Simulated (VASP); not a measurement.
# Ba3InBP2 in VASP: a series of runs

Ba3InBP2 is run at these levels: PBE; tasks: single point.

Everything below comes from runs of VASP 6.6.1. Logs are shortened: lines on timing, memory, paths and dates and some standing lists are left out, and cuts for length are marked.

### 1 The cell of the first run

The typed cell holds 7 atoms: a = 6.413 Å, b = 6.424 Å, c = 6.407 Å, α = 82.09°, β = 82.21°, γ = 81.88°.

### 2 Single point, PBE

The input, INCAR:

```
  PREC = Accurate
  ENCUT = 520
  EDIFF = 1E-7
  ISMEAR = 0
  SIGMA = 0.2
  LREAL = F
  LASPH = T
  NELM = 100
  ALGO = Normal
  ISIF = 2
  LWAVE = F
  LCHARG = F
  GGA = PE
  NBANDS = 37
```

The input, KPOINTS:

```
Automatic mesh
0
Gamma
  6 6 6
```

The input, POSCAR:

```
Ba3InBP2
1.0
    4.2012796339      2.4428771259      4.1835740130
   -4.2098591364      2.4413588431      4.1928209188
   -0.0053109224     -4.8599007631      4.1746459901
Ba In B P
3 1 1 2
Direct
    0.1429224039      0.8575721617      0.4996022441
    0.5000163655      0.1430109104      0.8572598698
    0.8573239656      0.4999449074      0.1427153580
    0.0006165243     -0.0004916623     -0.0003358879
    0.5000379393      0.4998419824      0.5000566874
    0.6418479904      0.6410440381      0.6428100889
    0.3572348110      0.3590776624      0.3578916397
```

Potentials or basis: VASP PAW PBE potentials, release 64 (Ba_sv, In_d, B, P).

Started as:

```
$ cat potpaw_PBE.64/Ba_sv/POTCAR potpaw_PBE.64/In_d/POTCAR potpaw_PBE.64/B/POTCAR potpaw_PBE.64/P/POTCAR > POTCAR
$ mpirun -np 1 vasp_std > vasp.out
```

OUTCAR:

```text
PREC = Accurate
   ENCUT = 520
   EDIFF = 1E-7
   ISMEAR = 0
   LREAL = F
   LASPH = T
   NELM = 100
   ISIF = 2
   GGA = PE

 ion  position               nearest neighbor table
   1  0.143  0.858  0.500-   5 3.01   4 3.42   4 3.42   7 3.49   6 3.49   7 3.63   6 3.63   2 4.20
                             3 4.20   3 4.69   2 4.70   2 4.70   3 4.71
   2  0.500  0.143  0.857-   5 3.01   4 3.42   4 3.43   7 3.49   6 3.50   7 3.62   6 3.63   1 4.20
                             3 4.20   3 4.69   3 4.69   1 4.70   1 4.70
   3  0.857  0.500  0.143-   5 3.01   4 3.43   4 3.43   6 3.50   7 3.50   7 3.61   6 3.61   2 4.20
                             1 4.20   1 4.69   2 4.69   2 4.69   1 4.71
   4  0.001  1.000  1.000-   1 3.42   1 3.42   2 3.42   2 3.43   3 3.43   3 3.43
   5  0.500  0.500  0.500-   7 1.78   6 1.78   1 3.01   2 3.01   3 3.01
   6  0.642  0.641  0.643-   5 1.78   1 3.49   2 3.50   3 3.50   3 3.61   2 3.63   1 3.63
   7  0.357  0.359  0.358-   5 1.78   1 3.49   2 3.49   3 3.50   3 3.61   2 3.62   1 3.63

  LATTYP: Found a triclinic cell.
 ALAT       =     6.4067411978
 B/A-ratio  =     1.3150796910
 C/A-ratio  =     1.6516701367
 COS(alpha) =     0.0003485137
 COS(beta)  =     0.6067849205
 COS(gamma) =     0.6555338744

  Lattice vectors:

 A1 = (   0.0053109224,   4.8599007631,  -4.1746459901)
 A2 = (  -4.2045482140,   7.3012596062,   0.0181749287)
 A3 = (   8.4164496927,   4.8614190459,  -4.1838928959)

Analysis of symmetry for initial positions (statically):
=====================================================================
 Subroutine PRICEL returns:
 Original cell was already a primitive cell.

 Routine SETGRP: Setting up the symmetry group for a
 triclinic supercell.

 Subroutine GETGRP returns: Found  1 space group operations
 (whereof  1 operations were pure point group operations)
 out of a pool of  2 trial point group operations.

The static configuration has the point symmetry C_1 .

Analysis of symmetry for dynamics (positions and initial velocities):
=====================================================================
 Subroutine PRICEL returns:
 Original cell was already a primitive cell.

 Routine SETGRP: Setting up the symmetry group for a
 triclinic supercell.

 Subroutine GETGRP returns: Found  1 space group operations
 (whereof  1 operations were pure point group operations)
 out of a pool of  2 trial point group operations.

The dynamic configuration has the point symmetry C_1 .

 Subroutine INISYM returns: Found  1 space group operations
 (whereof  1 operations are pure point group operations),
 and found     1 'primitive' translations

----------------------------------------------------------------------------------------

                                     Primitive cell

  volume of cell :     256.9533

  direct lattice vectors                    reciprocal lattice vectors
     4.201279634  2.442877126  4.183574013     0.118965226  0.068309715  0.079673881
    -4.209859136  2.441358843  4.192820919    -0.118815001  0.068343456  0.079410661
    -0.005310922 -4.859900763  4.174645990     0.000112631 -0.137096803  0.079940608

  length of vectors
     6.412541675  6.423620023  6.406741198     0.158640693  0.158410497  0.158701125

  position of ions in fractional coordinates (direct lattice)
     0.142922404  0.857572162  0.499602244
     0.500016366  0.143010910  0.857259870
     0.857323966  0.499944907  0.142715358
     0.000616524  0.999508338  0.999664112
     0.500037939  0.499841982  0.500056687
     0.641847990  0.641044038  0.642810089
     0.357234811  0.359077662  0.357891640

  ion indices of the primitive-cell ions
   primitive index   ion index
                 1           1
                 2           2
                 3           3
                 4           4
                 5           5
                 6           6
                 7           7

----------------------------------------------------------------------------------------

 KPOINTS: Automatic mesh

Automatic generation of k-mesh.
 Grid dimensions read from file:
 generate k-points for:    6    6    6

 Generating k-lattice:

  Cartesian coordinates                     Fractional coordinates (reciprocal lattice)
     0.019827538  0.011384952  0.013278980     0.166666667  0.000000000  0.000000000
    -0.019802500  0.011390576  0.013235110     0.000000000  0.166666667 -0.000000000
     0.000018772 -0.022849467  0.013323435    -0.000000000 -0.000000000  0.166666667

  Length of vectors
     0.026440115  0.026401750  0.026450187

  Shift w.r.t. Gamma in fractional coordinates (k-lattice)
     0.000000000  0.000000000  0.000000000

 Subroutine IBZKPT returns following result:
 ===========================================

 Found    112 irreducible k-points:

 Following reciprocal coordinates:
            Coordinates               Weight
  0.000000  0.000000  0.000000      1.000000
  0.166667  0.000000  0.000000      2.000000
  0.333333 -0.000000  0.000000      2.000000
  0.500000  0.000000  0.000000      1.000000
  0.000000  0.166667  0.000000      2.000000
  0.166667  0.166667  0.000000      2.000000
[... 16 lines left out ...]
  0.333333 -0.000000  0.166667      2.000000
  0.500000 -0.000000  0.166667      2.000000
 [... further k-points ...]
   k-points           NKPTS =    112   k-points in BZ     NKDIM =    112   number of bands    NBANDS=     37
   number of dos      NEDOS =    301   number of ions     NIONS =      7
   total plane-waves  NPLWV = 110592
   dimension x,y,z NGX =    48 NGY =   48 NGZ =   48
   dimension x,y,z NGXF=    96 NGYF=   96 NGZF=   96
   ions per type =               3   1   1   2
   NGX,Y,Z   is equivalent  to a cutoff of  12.44, 12.42, 12.46 a.u.
   NGXF,Y,Z  is equivalent  to a cutoff of  24.89, 24.85, 24.91 a.u.
 SYSTEM =  unknown system
   PREC   = accura    normal or accurate (medium, high low for compatibility)
   ISTART =      0    job   : 0-new  1-cont  2-samecut
   ICHARG =      2    charge: 1-file 2-atom 10-const
   ISPIN  =      1    spin polarized calculation?
   LNONCOLLINEAR =      F non collinear calculations
   LSORBIT =      F    spin-orbit coupling
   LASPH  =      T    aspherical Exc in radial PAW
   ENCUT  =  520.0 eV  38.22 Ry    6.18 a.u.  11.92 11.94 11.91*2*pi/ulx,y,z
   NELM   =    100;   NELMIN=  2; NELMDL= -5     # of ELM steps
   EDIFF  = 0.1E-06   stopping-criterion for ELM
   LREAL  =      F    real-space projection
   EDIFFG = 0.1E-05   stopping-criterion for IOM
   NSW    =      0    number of steps for IOM
   IBRION =     -1    ionic relax: 0-MD 1-quasi-New 2-CG
   NFREE  =      0    steps in history (QN), initial steepest desc. (CG)
   ISIF   =      2    stress and relaxation
   ISYM   =      2    0-nonsym 1-usesym 2-fastsym
   POTIM  = 0.5000    time-step for ionic-motion
   TEBEG  =    0.0;   TEEND  =   0.0 temperature during run
   PSTRESS=    0.0 pullay stress
   NELECT =      56.0000    total number of electrons
   NUPDOWN=      -1.0000    fix difference up-down
   EMIN   =  10.00;   EMAX   =-10.00  energy-range for DOS
   EFERMI =   0.00;   METHOD = LEGACY
   ISMEAR =     0;   SIGMA  =   0.20  broadening in eV -4-tet -1-fermi 0-gaus
   EFERMI_NEDOS =   21; number of points for ismear=-14 and -15
   IALGO  =     38    algorithm
   IMIX   =      4    mixing-type and parameters
     AMIX     =   0.40;   BMIX     =  1.00
     AMIX_MAG =   1.60;   BMIX_MAG =  1.00
  volume/ion in A,a.u.               =      36.71       247.72
  Fermi-wavevector in a.u.,A,eV,Ry     =   0.985189  1.861737 13.205773  0.970597
  Thomas-Fermi vector in A             =   2.116477
   LORBIT       =      0    0 simple, 1 ext, 2 COOP (PROOUT), +10 PAW based schemes
   GGA     = PE    functional components
   LHFCALC =     F    Hartree Fock is set to
   AEXX    =    0.0000 exact exchange contribution
   IVDW    =     0    specifies the selected vdW correction
   LEPSILON=     F    determine dielectric tensor
   LRPA    =     F    only Hartree local field effects (RPA)
 non-spin polarized calculation
 Gauss-broadening in eV      SIGMA  =   0.20
  energy-cutoff  :      520.00
  volume of cell :      256.95
 maximum number of plane-waves:      6942
   NGX = 23   NGY = 23   NGZ = 23

 number of electron      56.0000002 magnetization

 Free energy of the ion-electron system (eV)
  ---------------------------------------------------
  ext. energy  EPLUGINS =         0.00000000
  ---------------------------------------------------
  free energy    TOTEN  =       -28.71047472 eV

  energy without entropy =      -28.64221011  energy(sigma->0) =      -28.67634242

 E-fermi :   2.7539     XC(G=0):  -8.0562

 val. band max:        2.7537646374   @ k =   0.5000   0.3333   0.5000
 cond. band min:       2.7542518609   @ k =   0.0000   0.0000   0.0000
 fundamental gap:      0.0004872235
 Fermi energy:         2.7538788010

 k-point     1 :       0.0000    0.0000    0.0000
  band No.  band energies     occupation
      1     -25.6736      2.00000
      2     -25.6386      2.00000
      3     -25.6365      2.00000
      4     -11.5067      2.00000
      5     -11.5030      2.00000
      6     -11.4579      2.00000
[... 29 lines left out ...]
     36       6.0778      0.00000
     37       6.4147      0.00000

 k-point     2 :       0.1667    0.0000    0.0000
  band No.  band energies     occupation
      1     -25.6716      2.00000
      2     -25.6431      2.00000
      3     -25.6338      2.00000
      4     -11.5125      2.00000
      5     -11.5053      2.00000
      6     -11.4617      2.00000
[... 29 lines left out ...]
     36       5.8315      0.00000
     37       5.9700      0.00000
[... 838 lines left out ...]
     36       5.4981      0.00000
     37       5.6964      0.00000

 k-point    24 :       0.5000   -0.0000    0.1667
  band No.  band energies     occupation
      1     -25.6609      2.00000
      2     -25.6543      2.00000
      3     -25.6329      2.00000
      4     -11.5246      2.00000
      5     -11.5014      2.00000
      6     -11.4684      2.00000
[... 29 lines left out ...]
     36       5.5237      0.00000
     37       5.8758      0.00000

 [... further k-points ...]

------------------------ aborting loop because EDIFF is reached ----------------------------------------

  FORCE on cell =-STRESS in cart. coord.  units (eV):
  Direction    XX          YY          ZZ          XY          YZ          ZX
  --------------------------------------------------------------------------------------
  -------------------------------------------------------------------------------------
  Total        0.3345573      0.3062282      0.2702448     -0.0067266     -0.0446425      0.0275312
  in kB        2.0860606      1.9094210      1.6850541     -0.0419425     -0.2783591      0.1716652
  external PRESSURE =       1.8935119 kB  Pullay stress =       0.0000000 kB

 VOLUME and BASIS-vectors are now :
 -----------------------------------------------------------------------------
  energy-cutoff  :      520.00
  volume of cell :      256.95
      direct lattice vectors                 reciprocal lattice vectors
     4.201279634  2.442877126  4.183574013     0.118965226  0.068309715  0.079673881
    -4.209859136  2.441358843  4.192820919    -0.118815001  0.068343456  0.079410661
    -0.005310922 -4.859900763  4.174645990     0.000112631 -0.137096803  0.079940608

 POSITION                                       TOTAL-FORCE (eV/Angst)
 -----------------------------------------------------------------------------------
     -3.01245      0.01477      6.27924        -0.025627     -0.007447      0.001139
      1.49410     -2.59558      6.27023         0.009329     -0.025115     -0.000250
      1.49640      2.62130      6.27864         0.008315      0.020589     -0.001066
     -4.21051     -2.41660      8.36658        -0.002176      0.001117     -0.000474
     -0.00612      0.01160      6.27525        -0.002660     -0.001375      0.004264
     -0.00554      0.00898      8.05651         0.002506      0.007808     -0.040799
     -0.01272      0.01000      4.49414         0.010313      0.004423      0.037187
 -----------------------------------------------------------------------------------
    total drift:                               -0.000047     -0.000036     -0.000001

  FREE ENERGIE OF THE ION-ELECTRON SYSTEM (eV)
  ---------------------------------------------------
  free  energy   TOTEN  =       -28.7104747194 eV

  energy  without entropy=      -28.6422101143  energy(sigma->0) =      -28.67634242
```

It took 25 min on 1 thread of AMD EPYC (Zen 3), shared host; peak memory 1 GiB.

Results:

```
Free energy            : -28.7105 eV
Pressure               : 0.2 GPa
Largest force          : 0.042 eV/Å
Band gap on the k mesh : zero (bands 28 and 29 overlap by 0.17 eV)
```

Forces in eV/Å, atoms in the order of the input:
```
Ba  -0.026 -0.007  0.001
Ba   0.009 -0.025  0.000
Ba   0.008  0.021 -0.001
In  -0.002  0.001  0.000
B   -0.003 -0.001  0.004
P    0.003  0.008 -0.041
P    0.010  0.004  0.037
```

Caveat: spin-orbit coupling is left out, which moves the levels of the heavy elements.

[end of part 1 of 2]

The gap in the log of VASP goes by the Fermi energy; the results here count the filled bands.